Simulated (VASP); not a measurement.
# Zn (Im-3m) in VASP: single point with PBE

Aim: the single point of Zn with PBE.

All numbers are computed with VASP 6.6.1; they aren't measurements. Logs are shortened: lines on timing, memory, paths and dates and some standing lists are left out, and cuts for length are marked.

### 1 The cell of the first run

Symmetry: Im-3m, No. 229, cubic system. Conventional cell: a = 3.132 Å, b = 3.132 Å, c = 3.132 Å, α = 90.00°, β = 90.00°, γ = 90.00°. Zn (site symmetry m-3m) has 14 Zn at 2.71 to 3.13 Å within 3.6 Å.

This isn't the form of Zn at room conditions, which is hcp.

### 2 Single point, PBE, non-collinear spin, zero start, spin-orbit coupling

The input, POSCAR:

```
Zn
1.0
   -1.5657978469      1.5657978469      1.5657978469
    1.5657978469     -1.5657978469      1.5657978469
    1.5657978469      1.5657978469     -1.5657978469
Zn
1
Direct
    0.0000000000      0.0000000000      0.0000000000
```

The input, INCAR.step1:

```
PREC = Accurate ; ENCUT = 520
EDIFF = 1E-6 ; ISMEAR = 0
SIGMA = 0.05 ; LREAL = F
LASPH = T ; NELM = 150
ALGO = Normal ; ISIF = 2
LWAVE = F ; LCHARG = T
MAGMOM = 0 0 0 ; LSORBIT = T
GGA_COMPAT = F ; LORBMOM = T
GGA = PE ; NBANDS = 23
```

The input, KPOINTS.step1:

```
Automatic mesh
0
Gamma
  18 18 18
```

The input, INCAR.step2:

```
PREC = Accurate ; ENCUT = 520
EDIFF = 1E-6 ; ISMEAR = -5
SIGMA = 0.05 ; LREAL = F
LASPH = T ; NELM = 150
ALGO = Normal ; ISIF = 2
LWAVE = F ; LCHARG = F
MAGMOM = 0 0 0 ; LORBIT = 11
LSORBIT = T ; GGA_COMPAT = F
LORBMOM = T ; GGA = PE
NBANDS = 23 ; NEDOS = 2001
ICHARG = 11
```

The input, KPOINTS.step2:

```
Automatic mesh
0
Gamma
  27 27 27
```

Potentials or basis: VASP PAW PBE potentials, release 64 (Zn).

Started as:

```console
$ cat potpaw_PBE.64/Zn/POTCAR > POTCAR
$ cp INCAR.step1 INCAR
$ cp KPOINTS.step1 KPOINTS
$ mpirun -np 1 vasp_ncl > vasp.out
$ cp INCAR.step2 INCAR
$ cp KPOINTS.step2 KPOINTS
$ mpirun -np 1 vasp_ncl > vasp.out
```

OUTCAR:

```text
PREC = Accurate
   ENCUT = 520
   EDIFF = 1E-6
   ISMEAR = -5
   LREAL = F
   LASPH = T
   NELM = 150
   ISIF = 2
   LORBIT = 11
   LSORBIT = T
   GGA = PE
   ICHARG = 11

 ion  position               nearest neighbor table
   1  0.000  0.000  0.000-

  LATTYP: Found a body centered cubic cell.
 ALAT       =     3.1315956938

  Lattice vectors:

 A1 = (  -1.5657978469,   1.5657978469,   1.5657978469)
 A2 = (   1.5657978469,  -1.5657978469,   1.5657978469)
 A3 = (   1.5657978469,   1.5657978469,  -1.5657978469)

Analysis of symmetry for initial positions (statically):
=====================================================================
 Subroutine PRICEL returns:
 Original cell was already a primitive cell.

 Routine SETGRP: Setting up the symmetry group for a
 body centered cubic supercell.

 Subroutine GETGRP returns: Found 48 space group operations
 (whereof 48 operations were pure point group operations)
 out of a pool of 48 trial point group operations.

The static configuration has the point symmetry O_h .

Analysis of symmetry for dynamics (positions and initial velocities):
=====================================================================
 Subroutine PRICEL returns:
 Original cell was already a primitive cell.

 Routine SETGRP: Setting up the symmetry group for a
 body centered cubic supercell.

 Subroutine GETGRP returns: Found 48 space group operations
 (whereof 48 operations were pure point group operations)
 out of a pool of 48 trial point group operations.

The dynamic configuration has the point symmetry O_h .

Analysis of structural, dynamic, and magnetic symmetry:
=====================================================================
 Subroutine PRICEL returns:
 Original cell was already a primitive cell.

 Routine SETGRP: Setting up the symmetry group for a
 body centered cubic supercell.

 Subroutine GETGRP returns: Found 48 space group operations
 (whereof 48 operations were pure point group operations)
 out of a pool of 48 trial point group operations.

The overall configuration has the point symmetry O_h .

 Subroutine INISYM returns: Found 48 space group operations
 (whereof 48 operations are pure point group operations),
 and found     1 'primitive' translations

----------------------------------------------------------------------------------------

                                     Primitive cell

  volume of cell :      15.3556

  direct lattice vectors                    reciprocal lattice vectors
    -1.565797847  1.565797847  1.565797847     0.000000000  0.319326023  0.319326023
     1.565797847 -1.565797847  1.565797847     0.319326023  0.000000000  0.319326023
     1.565797847  1.565797847 -1.565797847     0.319326023  0.319326023  0.000000000

  length of vectors
     2.712041425  2.712041425  2.712041425     0.451595193  0.451595193  0.451595193

  position of ions in fractional coordinates (direct lattice)
     0.000000000  0.000000000  0.000000000

  ion indices of the primitive-cell ions
   primitive index   ion index
                 1           1

----------------------------------------------------------------------------------------

 KPOINTS: Automatic mesh

Automatic generation of k-mesh.
 Grid dimensions read from file:
 generate k-points for:   27   27   27

 Generating k-lattice:

  Cartesian coordinates                     Fractional coordinates (reciprocal lattice)
     0.000000000  0.011826890  0.011826890     0.037037037  0.000000000  0.000000000
     0.011826890  0.000000000  0.011826890     0.000000000  0.037037037  0.000000000
     0.011826890  0.011826890  0.000000000     0.000000000  0.000000000  0.037037037
[... 48 lines left out ...]
   NGXF,Y,Z  is equivalent  to a cutoff of  24.52, 24.52, 24.52 a.u.
 SYSTEM =  unknown system
   PREC   = accura    normal or accurate (medium, high low for compatibility)
   ISTART =      0    job   : 0-new  1-cont  2-samecut
   ICHARG =     11    charge: 1-file 2-atom 10-const
   ISPIN  =      1    spin polarized calculation?
   LNONCOLLINEAR =      T non collinear calculations
   LSORBIT =      T    spin-orbit coupling
   LASPH  =      T    aspherical Exc in radial PAW
   ENCUT  =  520.0 eV  38.22 Ry    6.18 a.u.   5.04  5.04  5.04*2*pi/ulx,y,z
   NELM   =    150;   NELMIN=  2; NELMDL=  0     # of ELM steps
   EDIFF  = 0.1E-05   stopping-criterion for ELM
   LREAL  =      F    real-space projection
   EDIFFG = 0.1E-04   stopping-criterion for IOM
   NSW    =      0    number of steps for IOM
   IBRION =     -1    ionic relax: 0-MD 1-quasi-New 2-CG
   NFREE  =      0    steps in history (QN), initial steepest desc. (CG)
   ISIF   =      2    stress and relaxation
   ISYM   =      2    0-nonsym 1-usesym 2-fastsym
   POTIM  = 0.5000    time-step for ionic-motion
   TEBEG  =    0.0;   TEEND  =   0.0 temperature during run
   PSTRESS=    0.0 pullay stress
   NELECT =      12.0000    total number of electrons
   NUPDOWN=      -1.0000    fix difference up-down
   EMIN   =  10.00;   EMAX   =-10.00  energy-range for DOS
   EFERMI =   0.00;   METHOD = LEGACY
   ISMEAR =    -5;   SIGMA  =   0.05  broadening in eV -4-tet -1-fermi 0-gaus
   EFERMI_NEDOS =   21; number of points for ismear=-14 and -15
   IALGO  =     38    algorithm
   IMIX   =      4    mixing-type and parameters
     AMIX     =   0.40;   BMIX     =  1.00
     AMIX_MAG =   1.60;   BMIX_MAG =  1.00
  volume/ion in A,a.u.               =      15.36       103.62
  Fermi-wavevector in a.u.,A,eV,Ry     =   1.507924  2.849564 30.937415  2.273836
  Thomas-Fermi vector in A             =   2.618446
   LORBIT       =     11    0 simple, 1 ext, 2 COOP (PROOUT), +10 PAW based schemes
   GGA     = PE    functional components
   LHFCALC =     F    Hartree Fock is set to
   AEXX    =    0.0000 exact exchange contribution
   IVDW    =     0    specifies the selected vdW correction
   LEPSILON=     F    determine dielectric tensor
   LRPA    =     F    only Hartree local field effects (RPA)
 Fermi weights with tetrahedron method with Bloechl corrections
  energy-cutoff  :      520.00
  volume of cell :       15.36
 maximum number of plane-waves:       854

 number of electron      12.0000024 magnetization      -0.0000000     -0.0000000     -0.0000000

 Free energy of the ion-electron system (eV)
  ---------------------------------------------------
  ext. energy  EPLUGINS =         0.00000000
  ---------------------------------------------------
  free energy    TOTEN  =        -1.02820606 eV

  energy without entropy =       -1.02820606  energy(sigma->0) =       -1.02820606

 E-fermi :   3.1872     XC(G=0): -11.5162

 val. band max:        3.2241421813   @ k =  -0.3333  -0.3704   0.0370
 cond. band min:       3.0265344117   @ k =  -0.4815  -0.4815   0.1852
 fundamental gap:     -0.1976077696
 Fermi energy:         3.1872495442

 k-point     1 :       0.0000    0.0000    0.0000
  band No.  band energies     occupation
      1      -7.2544      1.00000
      2      -7.2544      1.00000
      3      -4.7599      1.00000
      4      -4.7599      1.00000
      5      -4.7599      1.00000
      6      -4.7599      1.00000
[... 613 lines left out ...]
     22      20.4529      0.00000
     23      28.0001      0.00000

 [... further k-points ...]

------------------------ aborting loop because EDIFF is reached ----------------------------------------

  FORCE on cell =-STRESS in cart. coord.  units (eV):
  Direction    XX          YY          ZZ          XY          YZ          ZX
  --------------------------------------------------------------------------------------
  -------------------------------------------------------------------------------------
  Total       -0.0826503     -0.0826503     -0.0826503     -0.0000000      0.0000000     -0.0000000
  in kB       -8.6235917     -8.6235917     -8.6235917     -0.0000000      0.0000000     -0.0000000
  external PRESSURE =      -8.6235917 kB  Pullay stress =       0.0000000 kB

 VOLUME and BASIS-vectors are now :
 -----------------------------------------------------------------------------
  energy-cutoff  :      520.00
  volume of cell :       15.36
      direct lattice vectors                 reciprocal lattice vectors
    -1.565797847  1.565797847  1.565797847     0.000000000  0.319326023  0.319326023
     1.565797847 -1.565797847  1.565797847     0.319326023  0.000000000  0.319326023
     1.565797847  1.565797847 -1.565797847     0.319326023  0.319326023  0.000000000

 POSITION                                       TOTAL-FORCE (eV/Angst)
 -----------------------------------------------------------------------------------
      0.00000      0.00000      0.00000        -0.000000     -0.000000      0.000000
 -----------------------------------------------------------------------------------
    total drift:                                0.000000      0.000000      0.000000

  FREE ENERGIE OF THE ION-ELECTRON SYSTEM (eV)
  ---------------------------------------------------
  free  energy   TOTEN  =        -1.0282060621 eV

  energy  without entropy=       -1.0282060621  energy(sigma->0) =       -1.02820606

 orbital moment (x)

 # of ion     p       d       tot
 ----------------------------------------
  1         0.000   0.000   0.000
 ----------------------------------------
            0.000   0.000   0.000

 orbital moment (y)

 # of ion     p       d       tot
 ----------------------------------------
  1         0.000  -0.000  -0.000
 ----------------------------------------
            0.000  -0.000  -0.000

 orbital moment (z)

 # of ion     p       d       tot
 ----------------------------------------
  1         0.000   0.000   0.000
 ----------------------------------------
            0.000   0.000   0.000

 Spin-Orbit-Coupling matrix elements

 Ion:    1  E_soc:     -0.0085374
 l=   1
     0.0000000    -0.0003905    -0.0003905
    -0.0003905     0.0000000    -0.0003905
    -0.0003905    -0.0003905     0.0000000
 l=   2
     0.0000000    -0.0002148     0.0000000    -0.0002148    -0.0008176
    -0.0002148     0.0000000    -0.0006132    -0.0002148    -0.0002044
     0.0000000    -0.0006132     0.0000000    -0.0006132     0.0000000
    -0.0002148    -0.0002148    -0.0006132     0.0000000    -0.0002044
    -0.0008176    -0.0002044     0.0000000    -0.0002044     0.0000000
 l=   3
     0.0000000     0.0000000     0.0000000     0.0000000     0.0000000     0.0000000     0.0000000
     0.0000000     0.0000000     0.0000000     0.0000000     0.0000000     0.0000000     0.0000000
     0.0000000     0.0000000     0.0000000     0.0000000     0.0000000     0.0000000     0.0000000
     0.0000000     0.0000000     0.0000000     0.0000000     0.0000000     0.0000000     0.0000000
     0.0000000     0.0000000     0.0000000     0.0000000     0.0000000     0.0000000     0.0000000
     0.0000000     0.0000000     0.0000000     0.0000000     0.0000000     0.0000000     0.0000000
     0.0000000     0.0000000     0.0000000     0.0000000     0.0000000     0.0000000     0.0000000

 total charge

# of ion       s       p       d       tot
------------------------------------------
    1        0.601   0.411   9.728  10.740

 magnetization (x)

# of ion       s       p       d       tot
------------------------------------------
    1       -0.000   0.000   0.000  -0.000

 magnetization (y)

# of ion       s       p       d       tot
------------------------------------------
    1       -0.000  -0.000  -0.000  -0.000

 magnetization (z)

# of ion       s       p       d       tot
------------------------------------------
    1        0.000   0.000   0.000   0.000
```

Wall time 2.1 min (1 thread of Intel Xeon 6975P-C (Granite Rapids), shared host); peak memory 0.45 GiB.

What came out:

| Quantity | Value |
| --- | --- |
| Net moment | 0.00 μB per cell |
| Valence electrons inside the program's atomic spheres | Zn 10.74 |

Moments on the atoms (μB; x, y, z):
```
Zn  0.00 0.00 0.00
```
